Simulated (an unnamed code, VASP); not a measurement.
**Ir: VASP beside the unnamed code**

```xyz
1
Lattice="0.0000 1.9027 1.9027 1.9027 0.0000 1.9027 1.9027 1.9027 0.0000" Properties=species:S:1:pos:R:3 pbc="T T T"
Ir    0.0000    0.0000    0.0000
```

Alike in both runs: task single point; functional r2SCAN; k mesh 18 × 18 × 18; occupations gaussian, width 0.1 eV; no spin polarisation.

```csv
,VASP,unnamed code
version,VASP 6.6.1,unnamed code
potentials or method,"VASP PAW PBE potentials, release 64 (Ir_sv_GW)","scalar-relativistic, plane waves, PAW"
plane-wave cutoff (eV),620,500
valence electrons in the cell,17,17
```

VASP gave:

| Property | Result |
| --- | --- |
| gap on the k mesh at the Fermi level (eV) | none |
| pressure (GPa) | 11.5 |

Question: Estimate the unnamed code's values.

Answer: gap on the k mesh at the Fermi level (eV): none; pressure (GPa): 12.4.

VASP's potentials were made for PBE, not for r2SCAN. A gap of «none» marks a metal or a gap that the smearing closes.

Neither program's run includes spin-orbit coupling.

How long it took:

|  | VASP | unnamed code |
| --- | --- | --- |
| wall time | not given | 3.9 s |
| run on | 1 core | 1 thread |
| processor | Intel Xeon Platinum 8259CL (Skylake/Cascade Lake) | Arm Neoverse V2 |
| launch command | `mpirun -np 1 vasp_std > vasp.out` | `dft run input.yaml --threads 1 --pin off --max-ram 2560MiB --backend cpu --events-out ev --progress --plain --runs-dir out` |

Each run was timed once on a host shared with other jobs, which can slow it. A run may also have computed things that aren't shown. The unnamed code was a development build.
